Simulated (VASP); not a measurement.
A run of VASP 6.6.1 is set up as follows.

Contents of INCAR:

```
  PREC = Accurate
  ENCUT = 600
  EDIFF = 1E-6
  ISMEAR = 0
  SIGMA = 0.1
  LREAL = False
  LASPH = True
  NELM = 120
  ALGO = Normal
  ISIF = 2
  LWAVE = False
  LCHARG = False
  GGA = PE
  IVDW = 12
  NBANDS = 16
  GGA_COMPAT = False
```

The input KPOINTS:

```
Automatic mesh
0
Gamma
  14 14 14
```

Contents of POSCAR:

```
CoSi2
1.0
    0.0000000000      2.6522625892      2.6522625892
    2.6522625892      0.0000000000      2.6522625892
    2.6522625892      2.6522625892      0.0000000000
Co Si
1 2
Direct
    0.0000000000      0.0000000000      0.0000000000
    0.2500000000      0.2500000000      0.2500000000
    0.7500000000      0.7500000000      0.7500000000
```

Potentials or basis: VASP PAW PBE potentials, release 64 (Co, Si).

The run is started by

```bash
$ cat potpaw_PBE.64/Co/POTCAR potpaw_PBE.64/Si/POTCAR > POTCAR
$ mpirun -np 1 vasp_std > vasp.out
```

Task: Estimate the dispersion energy per atom.

Result: -0.456 eV.

Task: Predict the band gap on the k mesh.

Result: Zero (an odd number of electrons rules out a gap without spin polarisation).

Task: What does it give for the pressure?

Result: -0.2 GPa.

Caveat: the run has no spin polarisation. Spin polarisation is off, so any magnetic state and its effect on volume and gap are missing.

Cost: the PBE+D3(BJ) single point behind this (3 atoms in its input) took 39 s (wall time) on one MPI rank of Intel Xeon 6975P-C (Granite Rapids). The host was shared, so the time is rough.
